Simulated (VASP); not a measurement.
Set up this calculation in VASP 6.6.1, as the native input.

```
Task                   : single point
Functional             : PBEsol
Dispersion             : D4
Potentials or basis    : VASP PAW PBE potentials, release 64 (Mg, Se)
Cutoff                 : 600 eV
k mesh                 : 7 × 7 × 10
Occupations            : fermi-dirac, width 0.05 eV
Spin                   : no spin polarisation
Dipole correction      : no
Further INCAR settings : ALGO = Normal; EDIFF = 1e-06; NBANDS = 11
```

The structure of MgSe lies in POSCAR:

```
MgSe
1.0
    3.7333576492     -0.0000000024      0.0000000000
   -1.8666788225      3.2331825668      0.0000000000
    0.0000000000      0.0000000000      3.4385531798
Mg Se
1 1
Direct
    0.0000000000      0.0000000000      0.0000000000
    0.6666666667      0.3333333333      0.5000000000
```

These files were run (other wordings do the same):

INCAR

```
SYSTEM = MgSe
PREC = Accurate
ENCUT = 600
EDIFF = 1E-6
ISMEAR = -1
SIGMA = 0.05
LREAL = .FALSE.
LASPH = .TRUE.
NELM = 120
ALGO = Normal
ISIF = 2
LWAVE = .FALSE.
LCHARG = .FALSE.
GGA = PS
IVDW = 13
NBANDS = 11
GGA_COMPAT = .FALSE.
```

KPOINTS

```
Automatic mesh
0
G
  7 7 10
  0 0 0
```

Potentials or basis: VASP PAW PBE potentials, release 64 (Mg, Se).

Launch:

```bash
$ cat potpaw_PBE.64/Mg/POTCAR potpaw_PBE.64/Se/POTCAR > POTCAR
$ mpirun -np 1 vasp_std > vasp.out
```

Results of the run:

```yaml
Pressure: 0.0 GPa
Band_gap_on_the_k_mesh: 0.56 eV, indirect (least direct gap 1.54 eV)
Dispersion_energy_per_atom: -0.170 eV
```

Caveat: the PAW data sets were made with another functional, which shifts forces and pressure a little.

It took 42 s on 1 thread of AMD EPYC 7R13, with other jobs on the host, peak memory 0.15 GiB.
